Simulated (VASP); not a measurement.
Set up this calculation in VASP 6.6.1, as the native input.

| Item | Value |
| --- | --- |
| Task | single point |
| Functional | PBE |
| Potentials or basis | VASP PAW PBE potentials, release 64 (B, As) |
| Cutoff | 520 eV |
| k mesh | 6 × 6 × 4 |
| Occupations | gaussian, width 0.1 eV |
| Spin | no spin polarisation |
| Dipole correction | no |
| Further INCAR settings | ALGO = Normal; EDIFF = 1e-07; NBANDS = 16 |

The structure of BAs lies in POSCAR:

```
BAs
1.0
    4.1533328331      0.0000000000      0.0000000000
   -2.0766664166      3.5968917438      0.0000000000
    0.0000000000      0.0000000000      4.4985182971
B As
2 2
Direct
    0.3333333333      0.6666666667      0.7777965915
    0.6666666667      0.3333333333      0.7777965915
    0.3333333333      0.6666666667      0.2778034285
    0.6666666667      0.3333333333      0.2778034285
```

The cell was generated, and may not be a known phase.

The input as run:

INCAR

```
SYSTEM = BAs
PREC = Accurate
ENCUT = 520
EDIFF = 1E-7
ISMEAR = 0
SIGMA = 0.1
LREAL = .FALSE.
LASPH = .TRUE.
NELM = 60
ALGO = Normal
ISIF = 2
LWAVE = .FALSE.
LCHARG = .TRUE.
GGA = PE
LELF = .TRUE.
LVHAR = .TRUE.
NBANDS = 16
```

KPOINTS

```
Automatic mesh
0
G
  6 6 4
  0 0 0
```

Potentials or basis: VASP PAW PBE potentials, release 64 (B, As).

Command:

```bash
$ cat potpaw_PBE.64/B/POTCAR potpaw_PBE.64/As/POTCAR > POTCAR
$ mpirun -np 1 vasp_std > vasp.out
```

Results of the run:

The pressure is 0.3 GPa. The band gap on the k mesh is zero (bands 8 and 9 overlap by 1.96 eV).

Run time: 14 s on 1 thread of Intel(R) Xeon(R) 6975P-C (Granite Rapids) (shared host), peak memory 0.19 GiB.
